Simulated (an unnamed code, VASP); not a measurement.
**One calculation of Si2Ni, two programs**

File POSCAR:

```
Si2Ni
1.0
    3.9201254219      0.0000000000      0.0000000000
   -1.9600627110      3.3949282014      0.0000000000
    0.0000000000      0.0000000000     28.7349814018
Si Ni
4 2
Direct
    0.6666666667      0.3333333333      0.6340720980
    0.0000000000      1.0000000000      0.6817781078
    0.3333333333      0.6666666667      0.7391136883
    0.6666666667      0.3333333333      0.7851983345
    0.3333333333      0.6666666667      0.6569151682
    0.0000000000      1.0000000000      0.7614693597
```

INCAR.step1

```
ALGO = Normal
DIPOL = 0.5 0.5 0.710
EDIFF = 1E-5
ENCUT = 580
GGA = PE
GGA_COMPAT = F
IDIPOL = 3
ISMEAR = 1
LASPH = T
LCHARG = F
LDIPOL = T
LREAL = F
LWAVE = T
NBANDS = 27
NELM = 120
NELMDL = -8
PREC = Accurate
SIGMA = 0.1
```

INCAR.step2

```
ALGO = Normal
BPARAM = 11.95
CPARAM = 0.0093
DIPOL = 0.5 0.5 0.710
EDIFF = 1E-6
ENCUT = 580
GGA_COMPAT = F
IDIPOL = 3
ISIF = 2
ISMEAR = 1
ISTART = 1
IVDW_NL = 2
LASPH = T
LCHARG = T
LDIPOL = T
LELF = T
LMIXTAU = T
LREAL = F
LUSE_VDW = T
LVACPOTAV = T
LVHAR = T
LWAVE = F
METAGGA = R2SCAN
NBANDS = 27
NELM = 120
PREC = Accurate
SIGMA = 0.1
```

File KPOINTS:

```
k-points
0
Gamma
  12 12 1
```

Input for the unnamed code:

```yaml
crystal:
  lattice:
    - [3.9201254219, 0.0, 0.0]
    - [-1.960062711, 3.3949282014, 0.0]
    - [0.0, 0.0, 28.7349814018]
  atoms:
    - { symbol: Si, position: [0.6666666667, 0.3333333333, 0.634072098] }
    - { symbol: Ni, position: [0.3333333333, 0.6666666667, 0.6569151682] }
    - { symbol: Si, position: [0.0, 1.0, 0.6817781078] }
    - { symbol: Si, position: [0.3333333333, 0.6666666667, 0.7391136883] }
    - { symbol: Ni, position: [0.0, 1.0, 0.7614693597] }
    - { symbol: Si, position: [0.6666666667, 0.3333333333, 0.7851983345] }
basis:
  ecutwfc: 500
kpoints:
  mp_grid: { grid: [12, 12, 1] }
hamiltonian:
  xc: r2scan
  dispersion: rvv10
  pseudopotentials: { kind: paw, paw: { folder: soft_1 } }
scf:
  occupations: { method: methfessel_paxton, width: 0.1 }
  n_extra_bands: 10
  max_iter: 160
output:
  forces: true
  eigenvalues: true
  write_density: true
  write_potential: true
  elf: true
  volumetric_format: npy
efield:
  axis: 3
  dipole_correction: true
```

Alike in both runs: task single point; functional r2SCAN; dispersion rVV10; k mesh 12 × 12 × 1; occupations methfessel-paxton of order 1, width 0.1 eV; no spin polarisation.

|  | VASP | unnamed code |
| --- | --- | --- |
| version | VASP 6.6.1 | unnamed code |
| potentials or method | VASP PAW PBE potentials, release 64 (Si, Ni) | scalar-relativistic, plane waves, PAW |
| plane-wave cutoff (eV) | 580 | 500 |
| valence electrons in the cell | 36 | 52 |

```csv
,VASP,unnamed code,unnamed code less VASP
gap on the k mesh at the Fermi level (eV),none,none,-
rms of the force components (eV/Å),0.146,0.144,-0.0017
```

VASP's potentials were made for PBE, not for r2SCAN. A gap of «none» marks a metal or a gap that the smearing closes. VASP's potentials hold 36 valence electrons a cell and the unnamed code's 52, so a difference there can come from the potentials and not from the codes. The unnamed code's warnings: xc potential rough in thin density.

Time and hardware:

|  | unnamed code | VASP |
| --- | --- | --- |
| wall time | 16 s | not given |
| run on | 4 threads | 1 core |
| processor | AMD EPYC 9R45 (Zen 5) | virtual AMD Turin |
| launch command | `dft run input.yaml --threads 4 --pin off --max-ram 11264MiB --backend cpu --events-out ev --progress --plain --runs-dir out` | `mpirun -np 1 vasp_std > vasp.out` |

Each time is that of a single run on a shared host, so it is rough. A time includes anything else that the run computed. The unnamed code was a development build.
